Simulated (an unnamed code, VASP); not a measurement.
## Two plane-wave programs on Al2BN3

```
CELL_PARAMETERS angstrom
-1.60230 1.60230 6.79800
1.60230 -1.60230 6.79800
1.60230 1.60230 -6.79800
ATOMIC_POSITIONS crystal
Al 0.66667 0.66667 0.00000
Al 0.33333 0.33333 0.00000
B 0.00000 0.00000 0.00000
N 0.41667 0.91667 0.50000
N 0.08333 0.58333 0.50000
N 0.75000 0.25000 0.50000
```

Alike in both runs: task single point; functional PBE; k mesh 8 × 8 × 8; occupations gaussian, width 0.1 eV; no spin polarisation.

```csv
,VASP,unnamed code
version,VASP 6.6.1,unnamed code
potentials or method,"VASP PAW PBE potentials, release 64 (Al, B, N)","scalar-relativistic, plane waves, PAW"
plane-wave cutoff (eV),520,420
valence electrons in the cell,24,24
```

```csv
,VASP,unnamed code,unnamed code less VASP
gap on the k mesh at the Fermi level (eV),2.45,2.44,-0.005
least direct gap on the mesh (eV),2.45,2.44,-0.005
rms of the force components (eV/Å),0.769,0.773,+0.0043
```

Atom by atom the forces differ by 0.004 eV/Å (rms over components).

How long it took:

|  | VASP | unnamed code |
| --- | --- | --- |
| wall time | not given | 3.1 s |
| run on | 1 core | 1 thread |
| processor | Intel Xeon 6975P-C (Granite Rapids) | Intel Xeon 6975P-C (Granite Rapids) |
| launch command | `mpirun -np 1 vasp_std > vasp.out` | `dft run input.yaml --threads 1 --pin off --max-ram 2560MiB --backend cpu --events-out ev --progress --plain --runs-dir out` |

Each run was timed once on a shared host, so it is rough. A time includes anything else that the run computed. The unnamed code was a development build.
